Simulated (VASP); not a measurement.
YN, 2 atoms in the cell. Symmetry: Fm-3m, No. 225, cubic system. The conventional cell has a = 4.821 Å, b = 4.821 Å, c = 4.821 Å, α = 90.00°, β = 90.00°, γ = 90.00°. Y (site symmetry m-3m) has 6 N at 2.41 Å within 3.2 Å. N (site symmetry m-3m) has 6 Y at 2.41 Å within 3.2 Å. 

| Quantity | Value |
| --- | --- |
| Program | VASP 6.6.1 |
| Task | single point |
| Functional | PBEsol |
| Dispersion | D3(BJ) |
| Potentials or basis | VASP PAW PBE potentials, release 64 (Y_sv, N) |
| Cutoff | 600 eV |
| k mesh | 9 × 9 × 9 |
| Occupations | fermi-dirac, width 0.05 eV |
| Spin | no spin polarisation |
| Dipole correction | no |
| Further INCAR settings | ALGO = Normal; EDIFF = 1e-06; NBANDS = 15 |

Potentials or basis: VASP PAW PBE potentials, release 64 (Y_sv, N).

Run with:

```sh
$ cat potpaw_PBE.64/Y_sv/POTCAR potpaw_PBE.64/N/POTCAR > POTCAR
$ mpirun -np 1 vasp_std > vasp.out
```

Hardware: 1 thread of Intel(R) Xeon(R) 6975P-C (Granite Rapids), with other jobs on the host.

Q: How long does it take, and how much memory?

A: It took 11 s on 1 thread of Intel(R) Xeon(R) 6975P-C (Granite Rapids), on a shared host, peak memory 0.19 GiB. Counts: scf iterations 13, k points 35.
